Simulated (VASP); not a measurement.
# AlGaAs2 (P-4m2) in VASP: a series of runs, part 2 of 2

VASP 6.6.1.

## 3. Single point, HSE06

Contents of POSCAR:

```
AlGaAs2
1.0
    4.0155116269      0.0000000000      0.0000000000
    0.0000000000      4.0155116269      0.0000000000
    0.0000000000      0.0000000000      5.6623033954
Al As Ga
1 2 1
Direct
    0.0000000000      0.0000000000      0.0000000000
    0.0000000000      0.5000000000      0.2492713590
    0.5000000000      0.0000000000      0.7507286410
    0.5000000000      0.5000000000      0.5000000000
```

Contents of INCAR.step1:

```
SYSTEM = AlGaAs2
  PREC = Accurate
  ENCUT = 400
  EDIFF = 1E-5
  ISMEAR = 0
  SIGMA = 0.01
  LREAL = .FALSE.
  LASPH = .TRUE.
  NELM = 120
  ALGO = Normal
  ISIF = 2
  LWAVE = .TRUE.
  LCHARG = .FALSE.
  GGA = PE
  NBANDS = 21
  GGA_COMPAT = .FALSE.
```

Contents of INCAR.step2:

```
SYSTEM = AlGaAs2
  PREC = Accurate
  ENCUT = 400
  EDIFF = 1E-6
  ISMEAR = 0
  SIGMA = 0.01
  LREAL = .FALSE.
  LASPH = .TRUE.
  NELM = 120
  ALGO = Normal
  ISIF = 2
  LWAVE = .FALSE.
  LCHARG = .FALSE.
  GGA = PE
  LHFCALC = .TRUE.
  HFSCREEN = 0.2079
  PRECFOCK = Normal
  ISTART = 1
  NBANDS = 21
  GGA_COMPAT = .FALSE.
```

Contents of KPOINTS:

```
Automatic mesh
0
G
  4 4 2
  0 0 0
```

Potentials or basis: VASP PAW PBE potentials, release 64 (Al, As, Ga_d).

On the command line:

```sh
$ cat potpaw_PBE.64/Al/POTCAR potpaw_PBE.64/As/POTCAR potpaw_PBE.64/Ga_d/POTCAR > POTCAR
$ cp INCAR.step1 INCAR
$ mpirun -np 1 vasp_std > vasp.out
$ cp INCAR.step2 INCAR
$ mpirun -np 1 vasp_std > vasp.out
```

OUTCAR:

```text
SYSTEM = AlGaAs2
   PREC = Accurate
   ENCUT = 400
   EDIFF = 1E-6
   ISMEAR = 0
   LREAL = .FALSE.
   LASPH = .TRUE.
   NELM = 120
   ISIF = 2
   GGA = PE
   LHFCALC = .TRUE.
   HFSCREEN = 0.2079
   PRECFOCK = Normal
   ISTART = 1

 ion  position               nearest neighbor table
   1  0.000  0.000  0.000-   2 2.45   3 2.45   2 2.45   3 2.45
   2  0.000  0.500  0.249-   1 2.45   1 2.45   4 2.46   4 2.46
   3  0.500  0.000  0.751-   1 2.45   1 2.45   4 2.46   4 2.46
   4  0.500  0.500  0.500-   2 2.46   3 2.46   3 2.46   2 2.46

  LATTYP: Found a simple tetragonal cell.
 ALAT       =     4.0155116269
 C/A-ratio  =     1.4101075832

  Lattice vectors:

 A1 = (   4.0155116269,   0.0000000000,   0.0000000000)
 A2 = (   0.0000000000,   4.0155116269,   0.0000000000)
 A3 = (   0.0000000000,   0.0000000000,   5.6623033954)

Analysis of symmetry for initial positions (statically):
=====================================================================
 Subroutine PRICEL returns:
 Original cell was already a primitive cell.

 Routine SETGRP: Setting up the symmetry group for a
 simple tetragonal supercell.

 Subroutine GETGRP returns: Found  8 space group operations
 (whereof  8 operations were pure point group operations)
 out of a pool of 16 trial point group operations.

The static configuration has the point symmetry D_2d.

Analysis of symmetry for dynamics (positions and initial velocities):
=====================================================================
 Subroutine PRICEL returns:
 Original cell was already a primitive cell.

 Routine SETGRP: Setting up the symmetry group for a
 simple tetragonal supercell.

 Subroutine GETGRP returns: Found  8 space group operations
 (whereof  8 operations were pure point group operations)
 out of a pool of 16 trial point group operations.

The dynamic configuration has the point symmetry D_2d.

 Subroutine INISYM returns: Found  8 space group operations
[... 113 lines left out ...]
   GGA     = PE    functional components
   LHFCALC =     T    Hartree Fock is set to
   PRECFOCK=normal    Normal, Fast or Accurate (Low or Medium for compatibility)
   ENCUT4O =  -1.0   cutoff for four orbital integrals eV
   NKREDX  =     1    reduce k-point grid by
   NKREDY  =     1    reduce k-point grid by
   NKREDZ  =     1    reduce k-point grid by
   AEXX    =    0.2500 exact exchange contribution
   HFSCREEN=    0.2079 screening length (either q_TF or 0.3 A-1)
   HFSCREENC=   0.2079 screening length for correlation (either q_TF or 0.3 A-1)
   ENCUTFOCK=  -1.0 apply spherical cutoff to Coloumb kernel
   IVDW    =     0    specifies the selected vdW correction
   LEPSILON=     F    determine dielectric tensor
   LRPA    =     F    only Hartree local field effects (RPA)
 non-spin polarized calculation
 Gauss-broadening in eV      SIGMA  =   0.01
  energy-cutoff  :      400.00
  volume of cell :       91.30
 maximum number of plane-waves:      1696
 NGX is ok and might be reduce to    28
  NGX = 20; NGY = 20; NGZ = 28

 number of electron      26.0000020 magnetization

 Free energy of the ion-electron system (eV)
  ---------------------------------------------------
  ext. energy  EPLUGINS =         0.00000000
  ---------------------------------------------------
  free energy    TOTEN  =       -20.73299141 eV

  energy without entropy =      -20.73299141  energy(sigma->0) =      -20.73299141

 E-fermi :   3.5022     XC(G=0):  -7.7278

 val. band max:        3.3810678126   @ k =   0.0000   0.0000   0.0000
 cond. band min:       5.2545624168   @ k =   0.5000   0.0000   0.5000
 fundamental gap:      1.8734946042
 Fermi energy:         3.5021533445

 k-point     1 :       0.0000    0.0000    0.0000
  band No.  band energies     occupation
      1     -13.7970      2.00000
      2     -13.7426      2.00000
      3     -13.7426      2.00000
      4     -13.6980      2.00000
      5     -13.6760      2.00000
      6     -10.0657      2.00000
[... 277 lines left out ...]
     20      10.0468      0.00000
     21      10.5570      0.00000

------------------------ aborting loop because EDIFF is reached ----------------------------------------

  FORCE on cell =-STRESS in cart. coord.  units (eV):
  Direction    XX          YY          ZZ          XY          YZ          ZX
  --------------------------------------------------------------------------------------
  -------------------------------------------------------------------------------------
  Total        0.2339655      0.2339655     -0.2668221      0.0000000     -0.0000000      0.0000000
  in kB        4.1057025      4.1057025     -4.6822808      0.0000000     -0.0000000      0.0000000
  external PRESSURE =       1.1763747 kB  Pullay stress =       0.0000000 kB

 VOLUME and BASIS-vectors are now :
 -----------------------------------------------------------------------------
  energy-cutoff  :      400.00
  volume of cell :       91.30
      direct lattice vectors                 reciprocal lattice vectors
     4.015511627  0.000000000  0.000000000     0.249034268  0.000000000  0.000000000
     0.000000000  4.015511627  0.000000000     0.000000000  0.249034268  0.000000000
     0.000000000  0.000000000  5.662303395     0.000000000  0.000000000  0.176606573

 POSITION                                       TOTAL-FORCE (eV/Angst)
 -----------------------------------------------------------------------------------
      0.00000      0.00000      0.00000         0.000000     -0.000000      0.000000
      0.00000      2.00776      1.41145        -0.000000     -0.000000     -0.035071
      2.00776      0.00000      4.25085         0.000000     -0.000000      0.035071
      2.00776      2.00776      2.83115         0.000000      0.000000      0.000000
 -----------------------------------------------------------------------------------
    total drift:                               -0.000029      0.000036     -0.000009

  FREE ENERGIE OF THE ION-ELECTRON SYSTEM (eV)
  ---------------------------------------------------
  free  energy   TOTEN  =       -20.7329914094 eV

  energy  without entropy=      -20.7329914094  energy(sigma->0) =      -20.73299141
```

OSZICAR.step1:

```text
N       E                     dE             d eps       ncg     rms          rms(c)
DAV:   1     0.134357964715E+03    0.13436E+03   -0.96638E+03   514   0.113E+03
DAV:   2    -0.309595408082E+01   -0.13745E+03   -0.13074E+03   548   0.294E+02
DAV:   3    -0.175118054736E+02   -0.14416E+02   -0.14264E+02   625   0.803E+01
DAV:   4    -0.179058609201E+02   -0.39406E+00   -0.39343E+00   579   0.145E+01
DAV:   5    -0.179168313605E+02   -0.10970E-01   -0.10969E-01   646   0.220E+00    0.435E+00
DAV:   6    -0.175611993467E+02    0.35563E+00   -0.52010E-01   789   0.913E+00    0.262E+00
DAV:   7    -0.175087609741E+02    0.52438E-01   -0.26833E-01   625   0.252E+00    0.803E-01
DAV:   8    -0.175102596005E+02   -0.14986E-02   -0.23312E-02   602   0.162E+00    0.205E-01
DAV:   9    -0.175113130855E+02   -0.10535E-02   -0.26946E-03   565   0.529E-01    0.884E-02
DAV:  10    -0.175114260897E+02   -0.11300E-03   -0.21644E-04   774   0.115E-01    0.454E-02
DAV:  11    -0.175115658609E+02   -0.13977E-03   -0.17679E-04   554   0.750E-02    0.597E-03
DAV:  12    -0.175115685051E+02   -0.26442E-05   -0.48533E-06   508   0.154E-02
   1 F= -.17511569E+02 E0= -.17511569E+02  d E =-.109977E-14
```

It took 12 min on 1 thread of Intel Xeon (Emerald Rapids), shared host; peak memory 0.3 GiB.

What came out:

```yaml
Free_energy: -20.7330 eV
Pressure: 0.1 GPa
Largest_force: 0.035 eV/Å
Band_gap_on_the_k_mesh: 1.87 eV (least direct gap 1.94 eV)
```

Forces in eV/Å, atoms in the order of the input:
```
Al   0.000  0.000  0.000
As   0.000  0.000 -0.035
As   0.000  0.000  0.035
Ga   0.000  0.000  0.000
```

Caveat: the k points lie up to 0.55 Å⁻¹ apart; the PAW data sets were made with another functional, which shifts forces and pressure a little.
